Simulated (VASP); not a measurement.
# GaN (Cmm2) in VASP: a series of runs

GaN is run at these levels: LDA; tasks: single point.

All numbers are computed with VASP 6.6.1; they aren't measurements. Logs are shortened: lines on timing, memory, paths and dates and some standing lists are left out, and cuts for length are marked.

### Step 1. The cell of the first run

Symmetry: Cmm2, No. 35, orthorhombic system. The conventional cell has a = 6.374 Å, b = 6.374 Å, c = 4.507 Å, α = 90.00°, β = 90.00°, γ = 90.00°. Within 2.4 Å of Ga (site symmetry mm2) lie 4 N at 1.70 to 2.31 Å. Within 2.6 Å of Ga (site symmetry mm2) lie 4 N at 1.95 Å. Ga (site symmetry 2) has 4 N at 1.95 Å within 2.6 Å. Within 2.6 Å of N (site symmetry m) lie 4 Ga at 1.95 to 2.31 Å. Within 2.3 Å of N (site symmetry m) lie 4 Ga at 1.70 to 1.95 Å.

### Step 2. Single point, LDA (atom 1 (Ga) moved +0.540 Å along Cartesian [0 0 1])

INCAR

```
ALGO     = Normal         # electronic algorithm
EDIFF    = 1E-6           # SCF threshold, eV
ENCUT    = 520            # plane-wave cutoff, eV
ISIF     = 2              # what is computed and relaxed
ISMEAR   = 0              # smearing method
LASPH    = T              # aspherical terms in the spheres
LCHARG   = F              # write CHGCAR
LREAL    = F              # projectors in reciprocal space
LWAVE    = F              # write WAVECAR
NBANDS   = 46             # bands
NELM     = 80             # most SCF steps
PREC     = Accurate       # precision mode
SIGMA    = 0.05           # smearing width, eV
```

KPOINTS

```
k-points
0
Gamma
  6 6 6
```

POSCAR

```
GaN
1.0
    4.5070012150      0.0000000000      0.0000000000
    0.0000000000     -4.5070012150      0.0000000000
    0.0000000000      0.0000000000     -4.5070012150
Ga N
4 4
Direct
    0.0000000000      0.5000000000      0.3801864090
    0.5000000000      0.0000000000      0.5000000000
    0.5000000000      0.5000000000      0.0000000000
    0.0000000000      0.0000000000      0.0000000000
    0.7500000000      0.7500000000      0.7500000000
    0.2500000000      0.2500000000      0.7500000000
    0.2500000000      0.7500000000      0.2500000000
    0.7500000000      0.2500000000      0.2500000000
```

Potentials or basis: VASP PAW LDA potentials, release 64 (Ga_d, N).

On the command line:

```console
$ cat potpaw_LDA.64/Ga_d/POTCAR potpaw_LDA.64/N/POTCAR > POTCAR
$ mpirun -np 1 vasp_std > vasp.out
```

OUTCAR:

```text
EDIFF = 1E-6
   ENCUT = 520
   ISIF = 2
   ISMEAR = 0
   LASPH = T
   LREAL = F
   NELM = 80
   PREC = Accurate

 ion  position               nearest neighbor table
   1  0.000  0.500  0.380-   7 1.70   8 1.70   5 2.31   6 2.31   3 2.83   4 2.83   4 2.83   3 2.83

   2  0.500  0.000  0.500-   5 1.95   6 1.95   7 1.95   8 1.95
   3  0.500  0.500  0.000-   5 1.95   6 1.95   7 1.95   8 1.95   1 2.83   1 2.83
   4  0.000  0.000  0.000-   5 1.95   6 1.95   7 1.95   8 1.95   1 2.83   1 2.83
   5  0.750  0.750  0.750-   2 1.95   3 1.95   4 1.95   1 2.31
   6  0.250  0.250  0.750-   2 1.95   3 1.95   4 1.95   1 2.31
   7  0.250  0.750  0.250-   1 1.70   2 1.95   3 1.95   4 1.95
   8  0.750  0.250  0.250-   1 1.70   2 1.95   3 1.95   4 1.95

  LATTYP: Found a simple cubic cell.
 ALAT       =     4.5070012150

  Lattice vectors:

 A1 = (   4.5070012150,   0.0000000000,   0.0000000000)
 A2 = (   0.0000000000,  -4.5070012150,   0.0000000000)
 A3 = (   0.0000000000,   0.0000000000,  -4.5070012150)

Analysis of symmetry for initial positions (statically):
=====================================================================
 Subroutine PRICEL returns:
 Original cell was already a primitive cell.

 Routine SETGRP: Setting up the symmetry group for a
 simple cubic supercell.

 Subroutine GETGRP returns: Found  4 space group operations
 (whereof  2 operations were pure point group operations)
 out of a pool of 48 trial point group operations.

The static configuration has the point symmetry C_2 .
 The point group associated with its full space group is C_2v.

Analysis of symmetry for dynamics (positions and initial velocities):
=====================================================================
 Subroutine PRICEL returns:
 Original cell was already a primitive cell.

 Routine SETGRP: Setting up the symmetry group for a
 simple cubic supercell.

 Subroutine GETGRP returns: Found  4 space group operations
 (whereof  2 operations were pure point group operations)
 out of a pool of 48 trial point group operations.

The dynamic configuration has the point symmetry C_2 .
 The point group associated with its full space group is C_2v.

 Subroutine INISYM returns: Found  4 space group operations
 (whereof  2 operations are pure point group operations),
 and found     1 'primitive' translations

----------------------------------------------------------------------------------------

                                     Primitive cell

  volume of cell :      91.5510

  direct lattice vectors                    reciprocal lattice vectors
     4.507001215  0.000000000  0.000000000     0.221877020  0.000000000  0.000000000
     0.000000000 -4.507001215  0.000000000     0.000000000 -0.221877020  0.000000000
     0.000000000  0.000000000 -4.507001215     0.000000000  0.000000000 -0.221877020

  length of vectors
     4.507001215  4.507001215  4.507001215     0.221877020  0.221877020  0.221877020

  position of ions in fractional coordinates (direct lattice)
     0.000000000  0.500000000  0.380186409
     0.500000000  0.000000000  0.500000000
     0.500000000  0.500000000  0.000000000
     0.000000000  0.000000000  0.000000000
     0.750000000  0.750000000  0.750000000
     0.250000000  0.250000000  0.750000000
     0.250000000  0.750000000  0.250000000
     0.750000000  0.250000000  0.250000000

  ion indices of the primitive-cell ions
   primitive index   ion index
                 1           1
                 2           2
                 3           3
                 4           4
                 5           5
                 6           6
                 7           7
                 8           8

----------------------------------------------------------------------------------------

 KPOINTS: k-points

Automatic generation of k-mesh.
 Grid dimensions read from file:
 generate k-points for:    6    6    6

 Generating k-lattice:

  Cartesian coordinates                     Fractional coordinates (reciprocal lattice)
[... 54 lines left out ...]
 fundamental gap:      0.9984162029
 Fermi energy:         5.7084097033

 k-point     1 :       0.0000    0.0000    0.0000
  band No.  band energies     occupation
      1     -11.7727      2.00000
      2     -10.6752      2.00000
      3      -9.6665      2.00000
      4      -9.4356      2.00000
      5      -9.0402      2.00000
      6      -8.9835      2.00000
[... 38 lines left out ...]
     45      15.3875      0.00000
     46      15.4942      0.00000

 k-point     2 :       0.1667    0.0000    0.0000
  band No.  band energies     occupation
      1     -11.7022      2.00000
      2     -10.7160      2.00000
      3      -9.6237      2.00000
      4      -9.4306      2.00000
      5      -9.0364      2.00000
      6      -8.9778      2.00000
[... 38 lines left out ...]
     45      15.3771      0.00000
     46      15.6184      0.00000

 k-point     3 :       0.0000    0.0000    0.1667
  band No.  band energies     occupation
      1     -11.7343      2.00000
      2     -10.6759      2.00000
      3      -9.6266      2.00000
      4      -9.4265      2.00000
      5      -9.0363      2.00000
      6      -8.9780      2.00000
[... 38 lines left out ...]
     45      15.4281      0.00000
     46      15.6534      0.00000

 k-point     4 :       0.3333    0.0000    0.0000
  band No.  band energies     occupation
      1     -11.5343      2.00000
      2     -10.8203      2.00000
      3      -9.5255      2.00000
      4      -9.4241      2.00000
      5      -9.0297      2.00000
      6      -8.9649      2.00000
[... 920 lines left out ...]
     45      13.7554      0.00000
     46      14.2818      0.00000

 k-point    23 :       0.3333    0.0000    0.5000
  band No.  band energies     occupation
      1     -11.4593      2.00000
      2     -10.7943      2.00000
      3      -9.4727      2.00000
      4      -9.4134      2.00000
      5      -9.0244      2.00000
      6      -8.9494      2.00000
[... 38 lines left out ...]
     45      13.8790      0.00000
     46      14.2442      0.00000

 k-point    24 :       0.5000    0.5000    0.0000
  band No.  band energies     occupation
      1     -11.3623      2.00000
      2     -10.8765      2.00000
      3      -9.4203      2.00000
      4      -9.4196      2.00000
      5      -9.0192      2.00000
      6      -8.9761      2.00000
[... 38 lines left out ...]
     45      13.6859      0.00000
     46      14.4615      0.00000

 [... further k-points ...]

------------------------ aborting loop because EDIFF is reached ----------------------------------------

  FORCE on cell =-STRESS in cart. coord.  units (eV):
  Direction    XX          YY          ZZ          XY          YZ          ZX
  --------------------------------------------------------------------------------------
  -------------------------------------------------------------------------------------
  Total        3.8868042      3.8868042     -3.7671595     -5.0292655      0.0000000      0.0000000
  in kB       68.0205619     68.0205619    -65.9267350    -88.0140724      0.0000000      0.0000000
  external PRESSURE =      23.3714629 kB  Pullay stress =       0.0000000 kB

 VOLUME and BASIS-vectors are now :
 -----------------------------------------------------------------------------
  energy-cutoff  :      520.00
  volume of cell :       91.55
      direct lattice vectors                 reciprocal lattice vectors
     4.507001215  0.000000000  0.000000000     0.221877020  0.000000000  0.000000000
     0.000000000 -4.507001215  0.000000000     0.000000000 -0.221877020  0.000000000
     0.000000000  0.000000000 -4.507001215     0.000000000  0.000000000 -0.221877020

 POSITION                                       TOTAL-FORCE (eV/Angst)
 -----------------------------------------------------------------------------------
      0.00000     -2.25350     -1.71350         0.000000      0.000000     -7.309758
      2.25350      0.00000     -2.25350         0.000000      0.000000     -1.589391
      2.25350     -2.25350      0.00000         0.000000      0.000000      2.232816
      0.00000      0.00000      0.00000         0.000000      0.000000      2.232816
      3.38025     -3.38025     -3.38025         0.183705      0.183705      0.495112
      1.12675     -1.12675     -3.38025        -0.183705     -0.183705      0.495112
      1.12675     -3.38025     -1.12675         2.592777     -2.592777      1.721646
      3.38025     -1.12675     -1.12675        -2.592777      2.592777      1.721646
 -----------------------------------------------------------------------------------
    total drift:                                0.000000     -0.000000      0.000721

  FREE ENERGIE OF THE ION-ELECTRON SYSTEM (eV)
  ---------------------------------------------------
  free  energy   TOTEN  =       -53.4755958525 eV

  energy  without entropy=      -53.4755958525  energy(sigma->0) =      -53.47559585
```

Wall time 3.6 min (1 thread of Intel Xeon Platinum 8488C (Sapphire Rapids), shared host); peak memory 0.28 GiB.

Results:

```
Free energy            : -53.4756 eV
Pressure               : 2.3 GPa
Largest force          : 7.310 eV/Å
Band gap on the k mesh : 1.00 eV
```

Forces on the atoms (eV/Å):
```
Ga   0.000  0.000 -7.310
Ga   0.000  0.000 -1.589
Ga   0.000  0.000  2.233
Ga   0.000  0.000  2.233
N    0.184  0.184  0.495
N   -0.184 -0.184  0.495
N    2.593 -2.593  1.722
N   -2.593  2.593  1.722
```

Levels at points of the mesh, in eV from the valence-band top:
```tsv
k point	band 33	band 34	band 35	band 36	band 37	band 38	band 39	band 40
(0.00, 0.00, 0.00)	-2.56	-0.54	-0.30	0.00	1.00	1.47	3.11	3.76
(0.50, 0.00, 0.00)	-1.93	-1.91	-1.49	-1.34	3.48	3.70	5.85	5.97
(0.00, 0.00, 0.50)	-3.21	-2.81	-1.28	-0.81	3.46	4.63	4.75	6.17
(0.50, 0.50, 0.00)	-2.77	-2.12	-0.93	-0.33	5.39	5.39	5.53	5.59
(0.00, 0.50, 0.50)	-1.74	-1.55	-1.17	-0.82	5.36	5.46	5.85	5.97
(0.50, 0.50, 0.50)	-1.27	-0.86	-0.85	-0.17	3.52	3.92	4.22	4.24
```

Caveat: the cell differs from its parent crystal (atom 1 (Ga) moved +0.540 Å along Cartesian [0 0 1]); forces of over 1 eV/Å act on the atoms, so gaps and moduli don't describe the material at rest.

### Step 3. Single point, LDA (atom 1 (Ga) moved +0.420 Å along Cartesian [0 0 1])

INCAR

```
  PREC = Accurate
  ENCUT = 520
  EDIFF = 1E-6
  ISMEAR = 0
  SIGMA = 0.05
  LREAL = False
  LASPH = True
  NELM = 80
  ALGO = Normal
  ISIF = 2
  LWAVE = False
  LCHARG = False
  GGA = CA
  NBANDS = 46
```

KPOINTS

```
regular mesh
0
Gamma
  6 6 6
```

Edit POSCAR of step 2 so:

```diff
@@ -8,3 +8,3 @@
 Direct
-    0.0000000000      0.5000000000      0.3801864090
+    0.0000000000      0.5000000000      0.4068116515
     0.5000000000      0.0000000000      0.5000000000
```

Potentials or basis: VASP PAW LDA potentials, release 64 (Ga_d, N).

On the command line:

```console
$ cat potpaw_LDA.64/Ga_d/POTCAR potpaw_LDA.64/N/POTCAR > POTCAR
$ mpirun -np 1 vasp_std > vasp.out
```

Run time: 3.6 min. Hardware: 1 thread of Intel Xeon Platinum 8488C (Sapphire Rapids), shared host; peak memory 0.28 GiB.

It converged, with:

```yaml
Free_energy: -54.2990 eV
Pressure: -0.5 GPa
Largest_force: 6.326 eV/Å
Band_gap_on_the_k_mesh: 1.21 eV
```

Forces on the atoms (eV/Å):
```
Ga   0.000  0.000 -6.326
Ga   0.000  0.000 -1.272
Ga   0.000  0.000  1.765
Ga   0.000  0.000  1.765
N    0.250  0.250  0.581
N   -0.250 -0.250  0.581
N    1.802 -1.802  1.453
N   -1.802  1.802  1.453
```

Stress tensor (GPa, compression positive):
```
 2.32 -6.47  0.00
-6.47  2.32  0.00
 0.00  0.00 -6.05
```

Levels at points of the mesh, in eV from the valence-band top:
| k point | band 34 | band 35 | band 36 | band 37 | band 38 | band 39 |
| --- | --- | --- | --- | --- | --- | --- |
| (0.00, 0.00, 0.00) | -0.42 | -0.23 | 0.00 | 1.21 | 1.87 | 3.12 |
| (0.50, 0.00, 0.00) | -1.81 | -1.54 | -1.44 | 3.78 | 3.92 | 5.92 |
| (0.00, 0.00, 0.50) | -2.50 | -1.29 | -0.92 | 3.68 | 4.76 | 4.98 |
| (0.50, 0.50, 0.00) | -1.87 | -0.92 | -0.45 | 5.67 | 5.71 | 5.77 |
| (0.00, 0.50, 0.50) | -1.42 | -1.17 | -0.87 | 5.62 | 5.83 | 6.08 |
| (0.50, 0.50, 0.50) | -0.89 | -0.85 | -0.30 | 3.82 | 4.09 | 4.30 |

Caveat: the cell differs from its parent crystal (atom 1 (Ga) moved +0.420 Å along Cartesian [0 0 1]); forces of over 1 eV/Å act on the atoms, so gaps and moduli don't describe the material at rest.

### Step 4. Single point, LDA (atom 1 (Ga) moved +0.300 Å along Cartesian [0 0 1])

INCAR

```
PREC = Accurate
ENCUT = 520
EDIFF = 1E-7
ISMEAR = 0
SIGMA = 0.05
LREAL = F
LASPH = T
NELM = 100
ALGO = Normal
ISIF = 2
LWAVE = F
LCHARG = F
NBANDS = 46
```

KPOINTS

```
Automatic mesh
0
Gamma
  6 6 6
```

Edit POSCAR of step 3 so:

```diff
@@ -8,3 +8,3 @@
 Direct
-    0.0000000000      0.5000000000      0.4068116515
+    0.0000000000      0.5000000000      0.4334368939
     0.5000000000      0.0000000000      0.5000000000
```

On the command line:

```console
$ cat potpaw_LDA.64/Ga_d/POTCAR potpaw_LDA.64/N/POTCAR > POTCAR
$ mpirun -np 1 vasp_std > vasp.out
```

Wall time 4.5 min (1 thread of Intel Xeon Platinum 8488C (Sapphire Rapids), shared host); peak memory 0.28 GiB.

It converged, with:

| Quantity | Value |
| --- | --- |
| Free energy | -54.9749 eV |
| Pressure | -2.8 GPa |
| Largest force | 4.869 eV/Å |
| Band gap on the k mesh | 1.41 eV |

Forces on the atoms (eV/Å):
```
Ga   0.000  0.000 -4.869
Ga   0.000  0.000 -0.927
Ga   0.000  0.000  1.274
Ga   0.000  0.000  1.274
N    0.279  0.279  0.562
N   -0.279 -0.279  0.562
N    1.107 -1.107  1.063
N   -1.107  1.107  1.063
```

Stress tensor (GPa, compression positive):
```
-1.38 -4.33  0.00
-4.33 -1.38  0.00
 0.00  0.00 -5.73
```

Levels at points of the mesh, in eV from the valence-band top:
```csv
k point,band 32,band 33,band 34,band 35,band 36,band 37,band 38,band 39,band 40,band 41
"(0.00, 0.00, 0.00)",-2.75,-2.60,-0.30,-0.16,0.00,1.41,2.27,3.14,3.66,5.97
"(0.50, 0.00, 0.00)",-3.22,-1.71,-1.71,-1.57,-1.51,4.07,4.15,5.99,6.02,6.85
"(0.00, 0.00, 0.50)",-3.44,-2.43,-2.19,-1.31,-1.05,3.92,4.72,5.34,6.25,6.68
"(0.50, 0.50, 0.00)",-3.30,-1.96,-1.62,-0.92,-0.59,5.94,5.99,6.00,6.02,6.89
"(0.00, 0.50, 0.50)",-2.99,-1.45,-1.29,-1.14,-0.92,5.87,6.07,6.18,6.26,6.43
"(0.50, 0.50, 0.50)",-1.30,-1.09,-0.92,-0.85,-0.46,4.07,4.26,4.38,4.43,7.70
```

Caveat: the cell differs from its parent crystal (atom 1 (Ga) moved +0.300 Å along Cartesian [0 0 1]); forces of over 1 eV/Å act on the atoms, so gaps and moduli don't describe the material at rest.

### Step 5. Single point, LDA (atom 1 (Ga) moved +0.180 Å along Cartesian [0 0 1])

INCAR

```
ALGO     = Normal         # electronic algorithm
EDIFF    = 1E-6           # SCF threshold, eV
ENCUT    = 520            # plane-wave cutoff, eV
GGA      = CA             # functional
ISIF     = 2              # what is computed and relaxed
ISMEAR   = 0              # smearing method
LASPH    = T              # aspherical terms in the spheres
LCHARG   = F              # write CHGCAR
LREAL    = F              # projectors in reciprocal space
LWAVE    = F              # write WAVECAR
NBANDS   = 46             # bands
NELM     = 60             # most SCF steps
PREC     = Accurate       # precision mode
SIGMA    = 0.05           # smearing width, eV
```

KPOINTS

```
k-points
0
Gamma
  6 6 6
```

Edit POSCAR of step 4 so:

```diff
@@ -8,3 +8,3 @@
 Direct
-    0.0000000000      0.5000000000      0.4334368939
+    0.0000000000      0.5000000000      0.4600621363
     0.5000000000      0.0000000000      0.5000000000
```

On the command line:

```console
$ cat potpaw_LDA.64/Ga_d/POTCAR potpaw_LDA.64/N/POTCAR > POTCAR
$ mpirun -np 1 vasp_std > vasp.out
```

Run time: 5.5 min. Hardware: 1 thread of Intel Xeon 8259CL, shared host; peak memory 0.28 GiB.

The run converged. Its results:

| Item | Value |
| --- | --- |
| Free energy | -55.4535 eV |
| Pressure | -4.5 GPa |
| Largest force | 3.061 eV/Å |
| Band gap on the k mesh | 1.59 eV |

Forces on the atoms (eV/Å):
```
Ga   0.000  0.000 -3.061
Ga   0.000  0.000 -0.564
Ga   0.000  0.000  0.770
Ga   0.000  0.000  0.770
N    0.242  0.242  0.424
N   -0.242 -0.242  0.424
N    0.549 -0.549  0.619
N   -0.549  0.549  0.619
```

Stress tensor (GPa, compression positive):
```
-4.01 -2.45  0.00
-2.45 -4.01  0.00
 0.00  0.00 -5.59
```

Levels at points of the mesh, in eV from the valence-band top:
| k point | band 32 | band 33 | band 34 | band 35 | band 36 | band 37 | band 38 | band 39 | band 40 | band 41 |
| --- | --- | --- | --- | --- | --- | --- | --- | --- | --- | --- |
| (0.00, 0.00, 0.00) | -2.77 | -2.64 | -0.18 | -0.09 | 0.00 | 1.59 | 2.68 | 3.18 | 3.53 | 6.26 |
| (0.50, 0.00, 0.00) | -3.32 | -1.62 | -1.62 | -1.56 | -1.54 | 4.31 | 4.34 | 6.04 | 6.04 | 7.05 |
| (0.00, 0.00, 0.50) | -3.47 | -2.04 | -1.90 | -1.37 | -1.21 | 4.16 | 4.65 | 5.68 | 6.24 | 6.92 |
| (0.50, 0.50, 0.00) | -3.31 | -1.58 | -1.37 | -0.95 | -0.75 | 6.17 | 6.18 | 6.21 | 6.22 | 7.07 |
| (0.00, 0.50, 0.50) | -3.10 | -1.29 | -1.18 | -1.11 | -0.97 | 6.10 | 6.23 | 6.27 | 6.35 | 6.83 |
| (0.50, 0.50, 0.50) | -1.16 | -1.03 | -0.95 | -0.88 | -0.65 | 4.29 | 4.39 | 4.46 | 4.51 | 8.11 |

Caveat: the cell differs from its parent crystal (atom 1 (Ga) moved +0.180 Å along Cartesian [0 0 1]); the cell stands under tension; forces of over 1 eV/Å act on the atoms, so gaps and moduli don't describe the material at rest.

### Step 6. Overview

| cell | gap on the mesh (eV) | pressure (GPa) | largest force (eV/Å) |
| --- | --- | --- | --- |
| as given, atomic positions A | 1.00 | 2.3 | 7.31 |
| as given, atomic positions B | 1.21 | -0.5 | 6.33 |
| as given, atomic positions C | 1.41 | -2.8 | 4.87 |
| as given, atomic positions D | 1.59 | -4.5 | 3.06 |

Alike in all rows: task single point; level LDA; potentials or basis VASP PAW LDA potentials, release 64 (Ga_d, N); no spin polarisation; k mesh 6 × 6 × 6; cutoff (eV) 520; smearing gaussian 0.05 eV.

Caveats: forces of over 1 eV/Å act on the atoms, so gaps and moduli don't describe the material at rest; the cell stands under tension (at least some runs).

Absolute energies hang on the potentials; compare differences alone.
